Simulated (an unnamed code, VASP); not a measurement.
Two plane-wave programs on AlGa3N4

```
Al Ga N
1.0
     4.47169    0.00000    0.00000
     0.00000    4.47169    0.00000
     0.00000    0.00000    4.47169
Al Ga N
1 3 4
Direct
  0.00000 0.00000 0.00000
  0.50000 0.50000 0.00280
  0.50000 0.00000 0.50000
  0.00000 0.50000 0.50000
  0.75571 0.75571 0.24429
  0.75571 0.24429 0.75571
  0.24429 0.75571 0.75571
  0.24429 0.24429 0.24429
```

Alike in both runs: task single point; functional LDA; k mesh 6 × 6 × 6; occupations gaussian, width 0.05 eV; no spin polarisation.

```csv
,VASP,unnamed code
version,VASP 6.6.1,unnamed code
potentials or method,"VASP PAW LDA potentials, release 64 (Al, Ga_d, N)","scalar-relativistic, plane waves, PAW"
plane-wave cutoff (eV),520,420
valence electrons in the cell,62,62
```

|  | VASP | unnamed code | unnamed code less VASP |
| --- | --- | --- | --- |
| gap on the k mesh at the Fermi level (eV) | 2.36 | 2.34 | -0.015 |
| least direct gap on the mesh (eV) | 2.36 | 2.34 | -0.015 |
| pressure (GPa) | -4.9 | -5.8 | -0.85 |
| traceless stress, the component that is largest in VASP (GPa) | 0.16 | 0.15 | -0.009 |
| rms of the force components (eV/Å) | 0.079 | 0.087 | +0.0079 |

LDA's correlation is that of Perdew and Zunger in VASP and of Perdew and Wang (1992) in the unnamed code. Atom by atom the forces differ by 0.011 eV/Å (rms over components).

Cost of the runs:

- unnamed code: 15 s of wall time on 2 threads of an AMD EPYC 7R43 (Zen 3), started by `dft run input.yaml --threads 2 --pin off --max-ram 5120MiB --backend cpu --events-out ev --progress --plain --runs-dir out`.

Each time is that of a single run on a host shared with other jobs, which can slow it. A run may also have computed things that aren't shown. The unnamed code was a development build.
